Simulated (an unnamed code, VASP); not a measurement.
# Two plane-wave programs on CaTiOs2Br2

```
CELL_PARAMETERS angstrom
3.62702 0.00000 0.00000
0.00000 3.62702 0.00000
0.00000 0.00000 11.47457
ATOMIC_POSITIONS crystal
Ca 0.00000 0.00000 0.79403
Ti 0.50000 0.50000 0.18315
Os 0.50000 0.00000 0.02056
Os 0.00000 0.50000 0.02056
Br 0.50000 0.50000 0.66506
Br 0.00000 0.00000 0.31665
```

Alike in both runs: functional PBE; k mesh 8 × 8 × 4; occupations gaussian, width 0.1 eV; no spin polarisation.

The unnamed code relaxed the structure, and its values are those at the end. VASP's run is a single point on that final structure, the one shown.

|  | VASP | unnamed code |
| --- | --- | --- |
| version | VASP 6.6.1 | unnamed code |
| potentials or method | VASP PAW PBE potentials, release 64 (Ca_sv, Ti_sv, Os, Br) | scalar-relativistic, plane waves, PAW |
| plane-wave cutoff (eV) | 520 | 420 |
| valence electrons in the cell | 52 | 68 |

|  | VASP | unnamed code | unnamed code less VASP |
| --- | --- | --- | --- |
| gap on the k mesh at the Fermi level (eV) | none | none | - |
| pressure (GPa) | 0.0 | 0.0 | -0.02 |
| rms of the force components (eV/Å) | 0.005 | 0.000 | -0.0045 |

A gap of «none» marks a metal or a gap that the smearing closes. The functional is the same, so the differences come from potentials, cutoffs and numerics. VASP's potentials hold 52 valence electrons a cell and the unnamed code's 68, so a difference there can come from the potentials and not from the codes.

Spin-orbit coupling is off throughout.

How long it took:

- unnamed code: 83 s of wall time on 3 threads of an Intel Xeon at 2.5 GHz (Skylake/Cascade Lake), started by `dft run input.yaml --threads 3 --pin off --max-ram 7680MiB --backend cpu --events-out ev --progress --plain --runs-dir out`.

Each time is that of a single run on a shared host, so it is rough. The unnamed code's time covers its whole relaxation, of 4 steps. The unnamed code was a development build.
